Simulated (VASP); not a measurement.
# BaHgI4 (P3m1) in VASP: single point with PBE

Aim: the single point of BaHgI4 with PBE.

Program: VASP 6.6.1. These are calculated values, not measurements. Logs are shortened: lines on timing, memory, paths and dates and some standing lists are left out, and cuts for length are marked.

## 1. The cell of the first run

Symmetry: P3m1, No. 156, trigonal system. The conventional cell has a = 6.601 Å, b = 6.601 Å, c = 8.529 Å, α = 90.00°, β = 90.00°, γ = 120.00°. Within 4.5 Å of Ba (site symmetry 3m) lie 6 I at 3.43 to 3.95 Å and 3 Hg at 3.86 Å. Within 5.0 Å of Hg (site symmetry 3m) lie 9 I at 3.83 to 4.78 Å and 3 Ba at 3.86 Å. I (site symmetry m) has 5 I at 3.29 to 4.33 Å and 1 Ba at 3.43 Å within 4.4 Å. I (site symmetry 3m) has 3 Hg at 3.83 Å and 3 Ba at 3.95 Å and 6 I at 4.33 to 5.01 Å within 5.1 Å.

The cell was generated, and may not be a known phase.

## 2. Single point, PBE

The input, INCAR:

```
  PREC = Accurate
  ENCUT = 500
  EDIFF = 1E-6
  ISMEAR = 0
  SIGMA = 0.15
  LREAL = F
  LASPH = T
  NELM = 120
  ALGO = Normal
  ISIF = 2
  LWAVE = F
  LCHARG = F
  GGA = PE
  NBANDS = 34
  GGA_COMPAT = F
```

The input, KPOINTS:

```
Automatic mesh
0
Gamma
  3 3 2
```

The input, POSCAR:

```
BaHgI4
1.0
    6.6006220445     -0.0000000032      0.0000000000
   -3.3003110195      5.7163063729      0.0000000000
    0.0000000000      0.0000000000      8.5294875134
Ba Hg I
1 1 4
Direct
    0.0000000000      0.0000000000      0.2543395323
    0.6666666667      0.3333333333      0.1820271006
    0.1671927519      0.8328072481      0.5877481800
    0.1671927519      0.3343855038      0.5877481800
    0.6656144962      0.8328072481      0.5877481800
    0.3333333333      0.6666666667      0.1316721672
```

Potentials or basis: VASP PAW PBE potentials, release 64 (Ba_sv, Hg, I).

On the command line:

```sh
$ cat potpaw_PBE.64/Ba_sv/POTCAR potpaw_PBE.64/Hg/POTCAR potpaw_PBE.64/I/POTCAR > POTCAR
$ mpirun -np 1 vasp_std > vasp.out
```

OUTCAR:

```text
PREC = Accurate
   ENCUT = 500
   EDIFF = 1E-6
   ISMEAR = 0
   LREAL = F
   LASPH = T
   NELM = 120
   ISIF = 2
   GGA = PE

 ion  position               nearest neighbor table
   1  0.000  0.000  0.254-   4 3.43   5 3.43   3 3.43   2 3.86   2 3.86   2 3.86   6 3.95   6 3.95
                             6 3.95
   2  0.667  0.333  0.182-   1 3.86   1 3.86   1 3.86
   3  0.167  0.833  0.588-   4 3.29   5 3.29   4 3.31   5 3.31   1 3.43
   4  0.167  0.334  0.588-   5 3.29   3 3.29   5 3.31   3 3.31   1 3.43
   5  0.666  0.833  0.588-   4 3.29   3 3.29   4 3.31   3 3.31   1 3.43
   6  0.333  0.667  0.132-   1 3.95   1 3.95   1 3.95

  LATTYP: Found a hexagonal cell.
 ALAT       =     6.6006220445
 C/A-ratio  =     1.2922248018

  Lattice vectors:

 A1 = (   6.6006220445,  -0.0000000032,   0.0000000000)
 A2 = (  -3.3003110195,   5.7163063729,   0.0000000000)
 A3 = (   0.0000000000,   0.0000000000,   8.5294875134)

Analysis of symmetry for initial positions (statically):
=====================================================================
 Subroutine PRICEL returns:
 Original cell was already a primitive cell.

 Routine SETGRP: Setting up the symmetry group for a
 hexagonal supercell.

 Subroutine GETGRP returns: Found  6 space group operations
 (whereof  6 operations were pure point group operations)
 out of a pool of 24 trial point group operations.

The static configuration has the point symmetry C_3v.

Analysis of symmetry for dynamics (positions and initial velocities):
=====================================================================
 Subroutine PRICEL returns:
 Original cell was already a primitive cell.

 Routine SETGRP: Setting up the symmetry group for a
 hexagonal supercell.

 Subroutine GETGRP returns: Found  6 space group operations
 (whereof  6 operations were pure point group operations)
 out of a pool of 24 trial point group operations.

The dynamic configuration has the point symmetry C_3v.

 Subroutine INISYM returns: Found  6 space group operations
 (whereof  6 operations are pure point group operations),
 and found     1 'primitive' translations

----------------------------------------------------------------------------------------

                                     Primitive cell

  volume of cell :     321.8276

  direct lattice vectors                    reciprocal lattice vectors
     6.600622044 -0.000000003  0.000000000     0.151500873  0.087469070  0.000000000
    -3.300311020  5.716306373  0.000000000     0.000000000  0.174938139  0.000000000
     0.000000000  0.000000000  8.529487513     0.000000000  0.000000000  0.117240338

  length of vectors
     6.600622044  6.600622044  8.529487513     0.174938139  0.174938139  0.117240338

  position of ions in fractional coordinates (direct lattice)
     0.000000000  0.000000000  0.254339532
     0.666666667  0.333333333  0.182027101
     0.167192752  0.832807248  0.587748180
     0.167192752  0.334385504  0.587748180
     0.665614496  0.832807248  0.587748180
     0.333333333  0.666666667  0.131672167

  ion indices of the primitive-cell ions
   primitive index   ion index
                 1           1
                 2           2
                 3           3
                 4           4
                 5           5
                 6           6

----------------------------------------------------------------------------------------

 KPOINTS: Automatic mesh

Automatic generation of k-mesh.
 Grid dimensions read from file:
 generate k-points for:    3    3    2

 Generating k-lattice:

  Cartesian coordinates                     Fractional coordinates (reciprocal lattice)
     0.050500291  0.029156357  0.000000000     0.333333333  0.000000000  0.000000000
     0.000000000  0.058312713  0.000000000     0.000000000  0.333333333  0.000000000
     0.000000000  0.000000000  0.058620169     0.000000000  0.000000000  0.500000000

  Length of vectors
     0.058312713  0.058312713  0.058620169

  Shift w.r.t. Gamma in fractional coordinates (k-lattice)
     0.000000000  0.000000000  0.000000000

 Subroutine IBZKPT returns following result:
 ===========================================

 Found      6 irreducible k-points:

 Following reciprocal coordinates:
            Coordinates               Weight
  0.000000  0.000000  0.000000      1.000000
  0.333333 -0.000000  0.000000      6.000000
  0.333333  0.333333  0.000000      2.000000
  0.000000  0.000000  0.500000      1.000000
  0.333333 -0.000000  0.500000      6.000000
  0.333333  0.333333  0.500000      2.000000
   k-points           NKPTS =      6   k-points in BZ     NKDIM =      6   number of bands    NBANDS=     34
   number of dos      NEDOS =    301   number of ions     NIONS =      6
   total plane-waves  NPLWV = 147456
   dimension x,y,z NGX =    48 NGY =   48 NGZ =   64
   dimension x,y,z NGXF=    96 NGYF=   96 NGZF=  128
   ions per type =               1   1   4
   NGX,Y,Z   is equivalent  to a cutoff of  12.09, 12.09, 12.47 a.u.
   NGXF,Y,Z  is equivalent  to a cutoff of  24.18, 24.18, 24.95 a.u.
 SYSTEM =  unknown system
   PREC   = accura    normal or accurate (medium, high low for compatibility)
   ISTART =      0    job   : 0-new  1-cont  2-samecut
   ICHARG =      2    charge: 1-file 2-atom 10-const
   ISPIN  =      1    spin polarized calculation?
   LNONCOLLINEAR =      F non collinear calculations
   LSORBIT =      F    spin-orbit coupling
   LASPH  =      T    aspherical Exc in radial PAW
   ENCUT  =  500.0 eV  36.75 Ry    6.06 a.u.  12.03 12.03 15.55*2*pi/ulx,y,z
   NELM   =    120;   NELMIN=  2; NELMDL= -5     # of ELM steps
   EDIFF  = 0.1E-05   stopping-criterion for ELM
   LREAL  =      F    real-space projection
   EDIFFG = 0.1E-04   stopping-criterion for IOM
   NSW    =      0    number of steps for IOM
   IBRION =     -1    ionic relax: 0-MD 1-quasi-New 2-CG
   NFREE  =      0    steps in history (QN), initial steepest desc. (CG)
   ISIF   =      2    stress and relaxation
   ISYM   =      2    0-nonsym 1-usesym 2-fastsym
   POTIM  = 0.5000    time-step for ionic-motion
   TEBEG  =    0.0;   TEEND  =   0.0 temperature during run
   PSTRESS=    0.0 pullay stress
   NELECT =      50.0000    total number of electrons
   NUPDOWN=      -1.0000    fix difference up-down
   EMIN   =  10.00;   EMAX   =-10.00  energy-range for DOS
   EFERMI =   0.00;   METHOD = LEGACY
   ISMEAR =     0;   SIGMA  =   0.15  broadening in eV -4-tet -1-fermi 0-gaus
   EFERMI_NEDOS =   21; number of points for ismear=-14 and -15
   IALGO  =     38    algorithm
   IMIX   =      4    mixing-type and parameters
     AMIX     =   0.40;   BMIX     =  1.00
     AMIX_MAG =   1.60;   BMIX_MAG =  1.00
  volume/ion in A,a.u.               =      53.64       361.97
  Fermi-wavevector in a.u.,A,eV,Ry     =   0.880083  1.663116 10.538344  0.774546
  Thomas-Fermi vector in A             =   2.000395
   LORBIT       =      0    0 simple, 1 ext, 2 COOP (PROOUT), +10 PAW based schemes
   GGA     = PE    functional components
   LHFCALC =     F    Hartree Fock is set to
   AEXX    =    0.0000 exact exchange contribution
   IVDW    =     0    specifies the selected vdW correction
   LEPSILON=     F    determine dielectric tensor
   LRPA    =     F    only Hartree local field effects (RPA)
 non-spin polarized calculation
 Gauss-broadening in eV      SIGMA  =   0.15
  energy-cutoff  :      500.00
  volume of cell :      321.83
 maximum number of plane-waves:      8190
   NGX = 25   NGY = 25   NGZ = 31

 number of electron      50.0000004 magnetization

 Free energy of the ion-electron system (eV)
  ---------------------------------------------------
  ext. energy  EPLUGINS =         0.00000000
  ---------------------------------------------------
  free energy    TOTEN  =       -12.21777746 eV

  energy without entropy =      -12.21765817  energy(sigma->0) =      -12.21771781

 E-fermi :   1.1889     XC(G=0):  -6.8977

 val. band max:        0.8300696784   @ k =   0.3333   0.3333   0.0000
 cond. band min:       1.5271851349   @ k =   0.0000   0.0000   0.0000
 fundamental gap:      0.6971154565
 Fermi energy:         1.1889443526

 k-point     1 :       0.0000    0.0000    0.0000
  band No.  band energies     occupation
      1     -27.5021      2.00000
      2     -12.9653      2.00000
      3     -12.6730      2.00000
      4     -12.6730      2.00000
      5     -12.0030      2.00000
      6     -10.6544      2.00000
[... 26 lines left out ...]
     33       5.2432      0.00000
     34       5.6460      0.00000

 k-point     2 :       0.3333   -0.0000    0.0000
  band No.  band energies     occupation
      1     -27.5020      2.00000
      2     -12.8965      2.00000
      3     -12.7007      2.00000
      4     -12.6744      2.00000
      5     -11.8194      2.00000
      6     -11.0361      2.00000
[... 26 lines left out ...]
     33       5.4183      0.00000
     34       6.0328      0.00000

 k-point     3 :       0.3333    0.3333    0.0000
  band No.  band energies     occupation
      1     -27.5020      2.00000
      2     -12.8606      2.00000
      3     -12.7103      2.00000
      4     -12.6802      2.00000
      5     -11.5514      2.00000
      6     -11.4093      2.00000
[... 26 lines left out ...]
     33       5.0296      0.00000
     34       5.4031      0.00000

 k-point     4 :       0.0000    0.0000    0.5000
  band No.  band energies     occupation
      1     -27.5021      2.00000
      2     -12.9682      2.00000
      3     -12.6728      2.00000
      4     -12.6728      2.00000
      5     -11.9967      2.00000
      6     -10.6583      2.00000
[... 26 lines left out ...]
     33       5.5033      0.00000
     34       6.0947      0.00000

 k-point     5 :       0.3333   -0.0000    0.5000
  band No.  band energies     occupation
      1     -27.5020      2.00000
      2     -12.8988      2.00000
      3     -12.7001      2.00000
      4     -12.6743      2.00000
      5     -11.8156      2.00000
      6     -11.0359      2.00000
[... 26 lines left out ...]
     33       5.2810      0.00000
     34       6.0925      0.00000

 k-point     6 :       0.3333    0.3333    0.5000
  band No.  band energies     occupation
      1     -27.5020      2.00000
      2     -12.8625      2.00000
      3     -12.7095      2.00000
      4     -12.6801      2.00000
      5     -11.5516      2.00000
      6     -11.4058      2.00000
[... 26 lines left out ...]
     33       5.3410      0.00000
     34       5.4734      0.00000

------------------------ aborting loop because EDIFF is reached ----------------------------------------

  FORCE on cell =-STRESS in cart. coord.  units (eV):
  Direction    XX          YY          ZZ          XY          YZ          ZX
  --------------------------------------------------------------------------------------
  -------------------------------------------------------------------------------------
  Total        0.2942939      0.2942939      0.0663582     -0.0000000      0.0000000      0.0000000
  in kB        1.4651044      1.4651044      0.3303556     -0.0000000      0.0000000      0.0000000
  external PRESSURE =       1.0868548 kB  Pullay stress =       0.0000000 kB

 VOLUME and BASIS-vectors are now :
 -----------------------------------------------------------------------------
  energy-cutoff  :      500.00
  volume of cell :      321.83
      direct lattice vectors                 reciprocal lattice vectors
     6.600622044 -0.000000003  0.000000000     0.151500873  0.087469070  0.000000000
    -3.300311020  5.716306373  0.000000000     0.000000000  0.174938139  0.000000000
     0.000000000  0.000000000  8.529487513     0.000000000  0.000000000  0.117240338

 POSITION                                       TOTAL-FORCE (eV/Angst)
 -----------------------------------------------------------------------------------
      0.00000      0.00000      2.16939         0.000000     -0.000000     -0.100361
      3.30031      1.90544      1.55260         0.000000     -0.000000      0.024235
     -1.64495      4.76058      5.01319         0.084594     -0.048840      0.036560
      0.00000      1.91145      5.01319         0.000000      0.097681      0.036560
      1.64495      4.76058      5.01319        -0.084594     -0.048840      0.036560
      0.00000      3.81087      1.12310        -0.000000     -0.000000     -0.033555
 -----------------------------------------------------------------------------------
    total drift:                                0.000000     -0.000000     -0.000280

  FREE ENERGIE OF THE ION-ELECTRON SYSTEM (eV)
  ---------------------------------------------------
  free  energy   TOTEN  =       -12.2177774576 eV

  energy  without entropy=      -12.2176581655  energy(sigma->0) =      -12.21771781
```

Run time: 92 s. Hardware: 1 thread of Intel Xeon 8481C, shared host; peak memory 0.42 GiB.

What came out:

- Free energy: -12.2178 eV
- Pressure: 0.1 GPa
- Largest force: 0.104 eV/Å
- Band gap on the k mesh: zero (bands 25 and 26 overlap by 1.36 eV)

Forces on the atoms (eV/Å):
```
Ba   0.000  0.000 -0.100
Hg   0.000  0.000  0.024
I    0.085 -0.049  0.037
I    0.000  0.098  0.037
I   -0.085 -0.049  0.037
I    0.000  0.000 -0.034
```

Caveat: the k points lie up to 0.37 Å⁻¹ apart, too coarse for converged energies and pressures of a metal; spin-orbit coupling is left out, which moves the levels of the heavy elements.

The gap in the log of VASP goes by the Fermi energy; the results here count the filled bands.